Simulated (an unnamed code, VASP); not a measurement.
AlN in VASP and in the unnamed code

```
Al N
1.0
     0.00000    1.97800    1.95822
     1.97800    0.00000    1.95822
     1.97800    1.97800    0.00000
Al N
1 1
Direct
  0.00000 0.00000 0.00000
  0.50000 0.50000 0.50000
```

Change from the starting cell: zz strain of -1 %, crystal datasets.

Alike in both runs: task electric field gradients; functional LDA; k mesh 12 × 12 × 12; occupations fermi-dirac, width 0.01 eV; no spin polarisation.

|  | VASP | unnamed code |
| --- | --- | --- |
| version | VASP 6.6.1 | unnamed code |
| potentials or method | VASP PAW LDA potentials, release 64 (Al, N), cutoff 520 eV | all-electron PAW with datasets made for the crystal, scalar-relativistic |

VASP gave:

* gap on the k mesh at the Fermi level (eV): 4.96
* pressure (GPa): 16.7
* traceless stress, the component that is largest in VASP (GPa): 2.87
* size of Vzz on the site where it differs most (V/Å²): 4.3

Estimate the unnamed code's values.

gap on the k mesh at the Fermi level (eV): 4.98; pressure (GPa): 15.8; traceless stress, the component that is largest in VASP (GPa): 2.81; size of Vzz on the site where it differs most (V/Å²): 4.1.

LDA's correlation is that of Perdew and Zunger in VASP and of Perdew and Wang (1992) in the unnamed code. The unnamed code ran all-electron here, and VASP with PAW potentials.

Cost of the runs:

|  | VASP | unnamed code |
| --- | --- | --- |
| wall time | not given | 6.4 s |
| run on | 1 core | 1 thread |
| processor | Intel Xeon 8259CL | Arm Neoverse V2 |
| launch command | `mpirun -np 1 vasp_std > vasp.out` | `dft run input.yaml --threads 1 --pin off --max-ram 3072MiB --backend cpu --events-out ev --progress --plain --runs-dir out` |

Each run was timed once on a host shared with other jobs, which can slow it. A time includes anything else that the run computed. The unnamed code was a development build. These times show the scale of the cost.
